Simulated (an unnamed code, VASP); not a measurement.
**Two plane-wave programs on CaO**

POSCAR

```
CaO
1.0
    0.0000000000      2.4535000000      2.4535000000
    2.4535000000      0.0000000000      2.4535000000
    2.4535000000      2.4535000000      0.0000000000
Ca O
1 1
Direct
    0.0000000000      0.0000000000      0.0000000000
    0.5000000000      0.5000000000      0.5000000000
```

Contents of INCAR.step1:

```
SYSTEM = CaO
  ALGO = Normal
  EDIFF = 1E-4
  ENCUT = 520
  GGA = PE
  ISMEAR = 0
  LASPH = .True.
  LCHARG = .False.
  LREAL = .False.
  LWAVE = .True.
  NBANDS = 15
  NELM = 80
  PREC = Accurate
  SIGMA = 0.1
```

Contents of INCAR.step2:

```
SYSTEM = CaO
  ALGO = Normal
  EDIFF = 1E-7
  ENCUT = 520
  ISIF = 2
  ISMEAR = 0
  ISTART = 1
  LASPH = .True.
  LCHARG = .False.
  LMIXTAU = .True.
  LREAL = .False.
  LWAVE = .False.
  METAGGA = R2SCAN
  NBANDS = 15
  NELM = 80
  PREC = Accurate
  SIGMA = 0.1
```

Contents of KPOINTS:

```
k-points
0
Gamma
  6 6 6
  0 0 0
```

Input for the unnamed code:

```yaml
crystal:
  lattice:
    - [0.0, 2.4535, 2.4535]
    - [2.4535, 0.0, 2.4535]
    - [2.4535, 2.4535, 0.0]
  atoms:
    - { symbol: Ca, position: [0.0, 0.0, 0.0] }
    - { symbol: O, position: [0.5, 0.5, 0.5] }
basis:
  ecutwfc: 500
kpoints:
  mp_grid: { grid: [6, 6, 6] }
hamiltonian:
  xc: r2scan
  pseudopotentials: { kind: paw, paw: { folder: soft_1 } }
scf:
  occupations: { method: gaussian, width: 0.1 }
output:
  forces: true
  stress: true
  eigenvalues: true
```

Alike in both runs: task single point; functional r2SCAN; k mesh 6 × 6 × 6; occupations gaussian, width 0.1 eV; no spin polarisation.

|  | VASP | unnamed code |
| --- | --- | --- |
| version | VASP 6.6.1 | unnamed code |
| potentials or method | VASP PAW PBE potentials, release 64 (Ca_sv, O) | scalar-relativistic, plane waves, PAW |
| plane-wave cutoff (eV) | 520 | 500 |
| valence electrons in the cell | 16 | 16 |

The unnamed code gave:

| Item | Value |
| --- | --- |
| gap on the k mesh at the Fermi level (eV) | 4.20 |
| least direct gap on the mesh (eV) | 4.59 |
| pressure (GPa) | -6.9 |

Task: Estimate VASP's values.

Result: gap on the k mesh at the Fermi level (eV): 4.19; least direct gap on the mesh (eV): 4.58; pressure (GPa): -6.2.

VASP's potentials were made for PBE, not for r2SCAN.

How long it took:

|  | unnamed code | VASP |
| --- | --- | --- |
| wall time | 0.53 s | not given |
| run on | 2 threads | 1 core |
| processor | Intel Xeon 6975P-C (Granite Rapids) | Intel Xeon 6975P-C (Granite Rapids) |
| launch command | `dft run input.yaml --threads 2 --pin off --max-ram 6144MiB --backend cpu --events-out ev --progress --plain --runs-dir out` | `mpirun -np 1 vasp_std > vasp.out` |

Each time is that of a single run on a shared host, so it is rough. A run may also have computed things that aren't shown. The unnamed code was a development build. These times show the scale of the cost.
